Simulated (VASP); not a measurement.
# MgO (Fm-3m) in VASP: notebook

MgO is run at these levels: PBE; tasks: single point.

All numbers are computed with VASP 6.6.1; they aren't measurements. Logs are shortened: lines on timing, memory, paths and dates and some standing lists are left out, and cuts for length are marked.

## Step 1: The cell of the first run

Symmetry: Fm-3m, No. 225, cubic system. The conventional cell has a = 4.204 Å, b = 4.204 Å, c = 4.204 Å, α = 90.00°, β = 90.00°, γ = 90.00°. Mg (site symmetry m-3m) has 6 O at 2.10 Å within 2.8 Å. Within 2.8 Å of O (site symmetry m-3m) lie 6 Mg at 2.10 Å.

## Step 2: Single point, PBE

The input, INCAR:

```
PREC = Accurate ; ENCUT = 520
EDIFF = 1E-6 ; ISMEAR = 0
SIGMA = 0.01 ; LREAL = F
LASPH = T ; NELM = 100
ALGO = Normal ; ISIF = 2
LWAVE = F ; LCHARG = F
GGA = PE ; NBANDS = 11
```

The input, KPOINTS:

```
regular mesh
0
Gamma
  8 8 8
```

The input, POSCAR:

```
MgO
1.0
    0.0000000000      2.1021674155      2.1021674155
    2.1021674155      0.0000000000      2.1021674155
    2.1021674155      2.1021674155      0.0000000000
Mg O
1 1
Direct
    0.0000000000      0.0000000000      0.0000000000
    0.5000000000      0.5000000000      0.5000000000
```

Potentials or basis: VASP PAW PBE potentials, release 64 (Mg, O).

Launch:

```
cat potpaw_PBE.64/Mg/POTCAR potpaw_PBE.64/O/POTCAR > POTCAR
mpirun -np 1 vasp_std > vasp.out
```

OUTCAR:

```text
PREC = Accurate
   ENCUT = 520
   EDIFF = 1E-6
   ISMEAR = 0
   LREAL = F
   LASPH = T
   NELM = 100
   ISIF = 2
   GGA = PE

 ion  position               nearest neighbor table
   1  0.000  0.000  0.000-   2 2.10   2 2.10   2 2.10   2 2.10   2 2.10   2 2.10
   2  0.500  0.500  0.500-   1 2.10   1 2.10   1 2.10   1 2.10   1 2.10   1 2.10

  LATTYP: Found a face centered cubic cell.
 ALAT       =     4.2043348310

  Lattice vectors:

 A1 = (   0.0000000000,   2.1021674155,   2.1021674155)
 A2 = (   2.1021674155,   0.0000000000,   2.1021674155)
 A3 = (   2.1021674155,   2.1021674155,   0.0000000000)

Analysis of symmetry for initial positions (statically):
=====================================================================
 Subroutine PRICEL returns:
 Original cell was already a primitive cell.

 Routine SETGRP: Setting up the symmetry group for a
 face centered cubic supercell.

 Subroutine GETGRP returns: Found 48 space group operations
 (whereof 48 operations were pure point group operations)
 out of a pool of 48 trial point group operations.

The static configuration has the point symmetry O_h .

Analysis of symmetry for dynamics (positions and initial velocities):
=====================================================================
 Subroutine PRICEL returns:
 Original cell was already a primitive cell.

 Routine SETGRP: Setting up the symmetry group for a
 face centered cubic supercell.

 Subroutine GETGRP returns: Found 48 space group operations
 (whereof 48 operations were pure point group operations)
 out of a pool of 48 trial point group operations.

The dynamic configuration has the point symmetry O_h .

 Subroutine INISYM returns: Found 48 space group operations
 (whereof 48 operations are pure point group operations),
 and found     1 'primitive' translations

----------------------------------------------------------------------------------------

                                     Primitive cell

  volume of cell :      18.5794

  direct lattice vectors                    reciprocal lattice vectors
     0.000000000  2.102167415  2.102167415    -0.237849753  0.237849753  0.237849753
     2.102167415  0.000000000  2.102167415     0.237849753 -0.237849753  0.237849753
     2.102167415  2.102167415  0.000000000     0.237849753  0.237849753 -0.237849753

  length of vectors
     2.972913669  2.972913669  2.972913669     0.411967856  0.411967856  0.411967856

  position of ions in fractional coordinates (direct lattice)
     0.000000000  0.000000000  0.000000000
     0.500000000  0.500000000  0.500000000

  ion indices of the primitive-cell ions
   primitive index   ion index
                 1           1
                 2           2

----------------------------------------------------------------------------------------

 KPOINTS: regular mesh

Automatic generation of k-mesh.
 Grid dimensions read from file:
 generate k-points for:    8    8    8

 Generating k-lattice:

  Cartesian coordinates                     Fractional coordinates (reciprocal lattice)
    -0.029731219  0.029731219  0.029731219     0.125000000  0.000000000  0.000000000
     0.029731219 -0.029731219  0.029731219     0.000000000  0.125000000  0.000000000
     0.029731219  0.029731219 -0.029731219     0.000000000  0.000000000  0.125000000

  Length of vectors
     0.051495982  0.051495982  0.051495982

  Shift w.r.t. Gamma in fractional coordinates (k-lattice)
     0.000000000  0.000000000  0.000000000

 Subroutine IBZKPT returns following result:
 ===========================================

 Found     29 irreducible k-points:

 Following reciprocal coordinates:
            Coordinates               Weight
  0.000000  0.000000  0.000000      1.000000
  0.125000  0.000000  0.000000      8.000000
  0.250000  0.000000  0.000000      8.000000
  0.375000  0.000000  0.000000      8.000000
  0.500000  0.000000  0.000000      4.000000
  0.125000  0.125000  0.000000      6.000000
[... 16 lines left out ...]
  0.500000  0.250000  0.125000     48.000000
 -0.375000  0.250000  0.125000     24.000000
 [... further k-points ...]
   k-points           NKPTS =     29   k-points in BZ     NKDIM =     29   number of bands    NBANDS=     11
   number of dos      NEDOS =    301   number of ions     NIONS =      2
   total plane-waves  NPLWV =  13824
   dimension x,y,z NGX =    24 NGY =   24 NGZ =   24
   dimension x,y,z NGXF=    48 NGYF=   48 NGZF=   48
   ions per type =               1   1
   NGX,Y,Z   is equivalent  to a cutoff of  13.42, 13.42, 13.42 a.u.
   NGXF,Y,Z  is equivalent  to a cutoff of  26.84, 26.84, 26.84 a.u.
 SYSTEM =  unknown system
   PREC   = accura    normal or accurate (medium, high low for compatibility)
   ISTART =      0    job   : 0-new  1-cont  2-samecut
   ICHARG =      2    charge: 1-file 2-atom 10-const
   ISPIN  =      1    spin polarized calculation?
   LNONCOLLINEAR =      F non collinear calculations
   LSORBIT =      F    spin-orbit coupling
   LASPH  =      T    aspherical Exc in radial PAW
   ENCUT  =  520.0 eV  38.22 Ry    6.18 a.u.   5.53  5.53  5.53*2*pi/ulx,y,z
   NELM   =    100;   NELMIN=  2; NELMDL= -5     # of ELM steps
   EDIFF  = 0.1E-05   stopping-criterion for ELM
   LREAL  =      F    real-space projection
   EDIFFG = 0.1E-04   stopping-criterion for IOM
   NSW    =      0    number of steps for IOM
   IBRION =     -1    ionic relax: 0-MD 1-quasi-New 2-CG
   NFREE  =      0    steps in history (QN), initial steepest desc. (CG)
   ISIF   =      2    stress and relaxation
   ISYM   =      2    0-nonsym 1-usesym 2-fastsym
   POTIM  = 0.5000    time-step for ionic-motion
   TEBEG  =    0.0;   TEEND  =   0.0 temperature during run
   PSTRESS=    0.0 pullay stress
   NELECT =       8.0000    total number of electrons
   NUPDOWN=      -1.0000    fix difference up-down
   EMIN   =  10.00;   EMAX   =-10.00  energy-range for DOS
   EFERMI =   0.00;   METHOD = LEGACY
   ISMEAR =     0;   SIGMA  =   0.01  broadening in eV -4-tet -1-fermi 0-gaus
   EFERMI_NEDOS =   21; number of points for ismear=-14 and -15
   IALGO  =     38    algorithm
   IMIX   =      4    mixing-type and parameters
     AMIX     =   0.40;   BMIX     =  1.00
     AMIX_MAG =   1.60;   BMIX_MAG =  1.00
  volume/ion in A,a.u.               =       9.29        62.69
  Fermi-wavevector in a.u.,A,eV,Ry     =   1.236216  2.336109 20.792816  1.528229
  Thomas-Fermi vector in A             =   2.370833
   LORBIT       =      0    0 simple, 1 ext, 2 COOP (PROOUT), +10 PAW based schemes
   GGA     = PE    functional components
   LHFCALC =     F    Hartree Fock is set to
   AEXX    =    0.0000 exact exchange contribution
   IVDW    =     0    specifies the selected vdW correction
   LEPSILON=     F    determine dielectric tensor
   LRPA    =     F    only Hartree local field effects (RPA)
 non-spin polarized calculation
 Gauss-broadening in eV      SIGMA  =   0.01
  energy-cutoff  :      520.00
  volume of cell :       18.58
 maximum number of plane-waves:       531
 NGX is ok and might be reduce to    24

 number of electron       8.0000004 magnetization

 Free energy of the ion-electron system (eV)
  ---------------------------------------------------
  ext. energy  EPLUGINS =         0.00000000
  ---------------------------------------------------
  free energy    TOTEN  =       -11.90255426 eV

  energy without entropy =      -11.90255426  energy(sigma->0) =      -11.90255426

 E-fermi :   3.2888     XC(G=0): -11.1047

 val. band max:        3.2285735495   @ k =   0.0000   0.0000   0.0000
 cond. band min:       8.0087302287   @ k =   0.0000   0.0000   0.0000
 fundamental gap:      4.7801566792
 Fermi energy:         3.2887504988

 k-point     1 :       0.0000    0.0000    0.0000
  band No.  band energies     occupation
      1     -14.0633      2.00000
      2       3.2286      2.00000
      3       3.2286      2.00000
      4       3.2286      2.00000
      5       8.0087      0.00000
      6      19.0594      0.00000
      7      19.0594      0.00000
      8      19.0594      0.00000
      9      22.9907      0.00000
     10      24.7714      0.00000
     11      24.7714      0.00000

 k-point     2 :       0.1250    0.0000    0.0000
  band No.  band energies     occupation
      1     -13.8983      2.00000
      2       2.2724      2.00000
      3       3.1245      2.00000
      4       3.1245      2.00000
      5       8.9225      0.00000
      6      17.3787      0.00000
      7      19.4217      0.00000
      8      19.4217      0.00000
      9      23.8133      0.00000
     10      23.8133      0.00000
     11      25.1708      0.00000

 k-point     3 :       0.2500    0.0000    0.0000
  band No.  band energies     occupation
      1     -13.4698      2.00000
      2       0.5594      2.00000
      3       2.8847      2.00000
      4       2.8847      2.00000
      5      10.3673      0.00000
      6      15.8394      0.00000
      7      19.9271      0.00000
      8      19.9271      0.00000
      9      23.4230      0.00000
     10      23.4230      0.00000
     11      25.3119      0.00000

 k-point     4 :       0.3750    0.0000    0.0000
  band No.  band energies     occupation
      1     -12.9863      2.00000
      2      -0.8579      2.00000
      3       2.6592      2.00000
      4       2.6592      2.00000
      5      11.0704      0.00000
      6      15.6609      0.00000
      7      19.7627      0.00000
      8      19.7627      0.00000
      9      24.5178      0.00000
     10      24.7408      0.00000
     11      24.7408      0.00000
[... 239 lines left out ...]
 k-point    22 :       0.3750    0.2500    0.1250
  band No.  band energies     occupation
      1     -13.1630      2.00000
      2       0.2002      2.00000
      3       2.0697      2.00000
      4       2.6089      2.00000
      5      11.7771      0.00000
      6      14.7394      0.00000
      7      18.3714      0.00000
      8      20.8400      0.00000
      9      21.3927      0.00000
     10      25.7345      0.00000
     11      29.1504      0.00000

 k-point    23 :       0.5000    0.2500    0.1250
  band No.  band energies     occupation
      1     -12.7823      2.00000
      2      -0.4960      2.00000
      3       1.4909      2.00000
      4       2.3549      2.00000
      5      12.7708      0.00000
      6      14.9219      0.00000
      7      17.2105      0.00000
      8      20.4405      0.00000
      9      22.9747      0.00000
     10      25.7089      0.00000
     11      29.3430      0.00000

 k-point    24 :      -0.3750    0.2500    0.1250
  band No.  band energies     occupation
      1     -12.6130      2.00000
      2      -0.7925      2.00000
      3       1.2823      2.00000
      4       2.2349      2.00000
      5      12.9400      0.00000
      6      15.4814      0.00000
      7      16.7782      0.00000
      8      20.1945      0.00000
      9      23.8202      0.00000
     10      25.3818      0.00000
     11      29.4786      0.00000

 [... further k-points ...]

------------------------ aborting loop because EDIFF is reached ----------------------------------------

  FORCE on cell =-STRESS in cart. coord.  units (eV):
  Direction    XX          YY          ZZ          XY          YZ          ZX
  --------------------------------------------------------------------------------------
  -------------------------------------------------------------------------------------
  Total        0.5668793      0.5668793      0.5668793      0.0000000      0.0000000     -0.0000000
  in kB       48.8842889     48.8842889     48.8842889      0.0000000      0.0000000     -0.0000000
  external PRESSURE =      48.8842889 kB  Pullay stress =       0.0000000 kB

 VOLUME and BASIS-vectors are now :
 -----------------------------------------------------------------------------
  energy-cutoff  :      520.00
  volume of cell :       18.58
      direct lattice vectors                 reciprocal lattice vectors
     0.000000000  2.102167415  2.102167415    -0.237849753  0.237849753  0.237849753
     2.102167415  0.000000000  2.102167415     0.237849753 -0.237849753  0.237849753
     2.102167415  2.102167415  0.000000000     0.237849753  0.237849753 -0.237849753

 POSITION                                       TOTAL-FORCE (eV/Angst)
 -----------------------------------------------------------------------------------
      0.00000      0.00000      0.00000        -0.000000     -0.000000     -0.000000
      2.10217      2.10217      2.10217         0.000000      0.000000      0.000000
 -----------------------------------------------------------------------------------
    total drift:                               -0.000000     -0.000000      0.000000

  FREE ENERGIE OF THE ION-ELECTRON SYSTEM (eV)
  ---------------------------------------------------
  free  energy   TOTEN  =       -11.9025542560 eV

  energy  without entropy=      -11.9025542560  energy(sigma->0) =      -11.90255426
```

Run time: 7.3 s. Hardware: 1 thread of Intel Xeon Platinum 8488C (Sapphire Rapids), shared host; peak memory 0.14 GiB.

What came out:

- Free energy: -11.9026 eV
- Pressure: 4.9 GPa
- Band gap on the k mesh: 4.78 eV

Caveat: the cell stands under pressure.

## Step 3: Single point, PBE

The input, INCAR:

```
SYSTEM = MgO
ALGO = Normal ; EDIFF = 1E-6
ENCUT = 520 ; GGA = PE
ISIF = 2 ; ISMEAR = 0
LASPH = .TRUE. ; LCHARG = .FALSE.
LREAL = .FALSE. ; LWAVE = .FALSE.
NBANDS = 11 ; NELM = 60
PREC = Accurate ; SIGMA = 0.01
```

The input, KPOINTS:

```
k-points
0
G
  8 8 8
  0 0 0
```

POSCAR is that of step 2.

Potentials or basis: VASP PAW PBE potentials, release 64 (Mg, O).

Launch:

```
cat potpaw_PBE.64/Mg/POTCAR potpaw_PBE.64/O/POTCAR > POTCAR
mpirun -np 1 vasp_std > vasp.out
```

OUTCAR:

```text
SYSTEM = MgO
   EDIFF = 1E-6
   ENCUT = 520
   GGA = PE
   ISIF = 2
   ISMEAR = 0
   LASPH = .TRUE.
   LREAL = .FALSE.
   NELM = 60
   PREC = Accurate

 ion  position               nearest neighbor table
   1  0.000  0.000  0.000-   2 2.10   2 2.10   2 2.10   2 2.10   2 2.10   2 2.10
   2  0.500  0.500  0.500-   1 2.10   1 2.10   1 2.10   1 2.10   1 2.10   1 2.10

  LATTYP: Found a face centered cubic cell.
 ALAT       =     4.2043348310

  Lattice vectors:

[... 525 lines left out ...]

  FORCE on cell =-STRESS in cart. coord.  units (eV):
  Direction    XX          YY          ZZ          XY          YZ          ZX
  --------------------------------------------------------------------------------------
  -------------------------------------------------------------------------------------
  Total        0.5668793      0.5668793      0.5668793      0.0000000      0.0000000     -0.0000000
  in kB       48.8842889     48.8842889     48.8842889      0.0000000      0.0000000     -0.0000000
  external PRESSURE =      48.8842889 kB  Pullay stress =       0.0000000 kB

 VOLUME and BASIS-vectors are now :
 -----------------------------------------------------------------------------
  energy-cutoff  :      520.00
  volume of cell :       18.58
      direct lattice vectors                 reciprocal lattice vectors
     0.000000000  2.102167415  2.102167415    -0.237849753  0.237849753  0.237849753
     2.102167415  0.000000000  2.102167415     0.237849753 -0.237849753  0.237849753
     2.102167415  2.102167415  0.000000000     0.237849753  0.237849753 -0.237849753

 POSITION                                       TOTAL-FORCE (eV/Angst)
 -----------------------------------------------------------------------------------
      0.00000      0.00000      0.00000        -0.000000     -0.000000     -0.000000
      2.10217      2.10217      2.10217         0.000000      0.000000      0.000000
 -----------------------------------------------------------------------------------
    total drift:                               -0.000000     -0.000000      0.000000

  FREE ENERGIE OF THE ION-ELECTRON SYSTEM (eV)
  ---------------------------------------------------
  free  energy   TOTEN  =       -11.9025542560 eV

  energy  without entropy=      -11.9025542560  energy(sigma->0) =      -11.90255426
```

OSZICAR:

```text
N       E                     dE             d eps       ncg     rms          rms(c)
DAV:   1     0.135339046439E+02    0.13534E+02   -0.46257E+03   734   0.648E+02
DAV:   2    -0.128738815308E+02   -0.26408E+02   -0.26004E+02   749   0.135E+02
DAV:   3    -0.134625722317E+02   -0.58869E+00   -0.58820E+00   758   0.175E+01
DAV:   4    -0.134639899648E+02   -0.14177E-02   -0.14177E-02   698   0.982E-01
DAV:   5    -0.134639944408E+02   -0.44760E-05   -0.44760E-05   743   0.535E-02    0.722E+00
DAV:   6    -0.119195397168E+02    0.15445E+01   -0.87430E+00   665   0.163E+01    0.221E+00
DAV:   7    -0.119080598604E+02    0.11480E-01   -0.51864E-02   695   0.207E+00    0.134E+00
DAV:   8    -0.119028962855E+02    0.51636E-02   -0.26969E-02   671   0.185E+00    0.230E-01
DAV:   9    -0.119025524825E+02    0.34380E-03   -0.52517E-04   725   0.160E-01    0.129E-01
DAV:  10    -0.119025525814E+02   -0.98920E-07   -0.45395E-04   701   0.158E-01    0.845E-03
DAV:  11    -0.119025544056E+02   -0.18241E-05   -0.23311E-06   725   0.129E-02    0.526E-03
DAV:  12    -0.119025542560E+02    0.14954E-06   -0.54924E-07   376   0.564E-03
   1 F= -.11902554E+02 E0= -.11902554E+02  d E =-.619619E-20
```

stdout:

```text
POSCAR found type information on POSCAR MgO
 POSCAR found :  2 types and       2 ions
 scaLAPACK will be used
 LDA part: xc-table for (Slater+PW92), standard interpolation
 POSCAR, INCAR and KPOINTS ok, starting setup
 FFT: planning ... GRIDC
 FFT: planning ... GRID_SOFT
 FFT: planning ... GRID
 WAVECAR not read
 entering main loop
```

It took 5.5 s on 1 thread of Intel Xeon Platinum 8488C (Sapphire Rapids), shared host; peak memory 0.14 GiB.

Results:

```
Free energy            : -11.9026 eV
Pressure               : 4.9 GPa
Band gap on the k mesh : 4.78 eV
```

Caveat: the cell stands under pressure.

## Step 4: Single point, PBE

The input, INCAR:

```
SYSTEM = MgO
  PREC = Accurate
  ENCUT = 520
  EDIFF = 1E-6
  ISMEAR = 0
  SIGMA = 0.01
  LREAL = .False.
  LASPH = .True.
  NELM = 80
  ALGO = Normal
  ISIF = 2
  LWAVE = .False.
  LCHARG = .False.
  GGA = PE
  NBANDS = 11
```

The input, KPOINTS:

```
Automatic mesh
0
Gamma
  10 10 10
  0 0 0
```

POSCAR is that of step 3.

Launch:

```
cat potpaw_PBE.64/Mg/POTCAR potpaw_PBE.64/O/POTCAR > POTCAR
mpirun -np 1 vasp_std > vasp.out
```

Wall time 9.4 s (1 thread of Intel Xeon Platinum 8488C (Sapphire Rapids), shared host); peak memory 0.14 GiB.

The run converged. Its results:

| Item | Value |
| --- | --- |
| Free energy | -11.9026 eV |
| Pressure | 4.9 GPa |
| Band gap on the k mesh | 4.78 eV |

Levels at points of the mesh, in eV from the valence-band top:
| k point | band 1 | band 2 | band 3 | band 4 | band 5 | band 6 | band 7 | band 8 | band 9 |
| --- | --- | --- | --- | --- | --- | --- | --- | --- | --- |
| (0.00, 0.00, 0.00) | -17.29 | 0.00 | 0.00 | 0.00 | 4.78 | 15.83 | 15.83 | 15.83 | 19.76 |
| (0.50, 0.00, 0.00) | -15.99 | -4.64 | -0.66 | -0.66 | 7.93 | 12.67 | 16.37 | 16.37 | 20.97 |
| (0.50, 0.50, 0.00) | -15.73 | -4.11 | -1.36 | -1.36 | 9.13 | 10.03 | 13.16 | 19.06 | 19.06 |

Caveat: the cell stands under pressure.
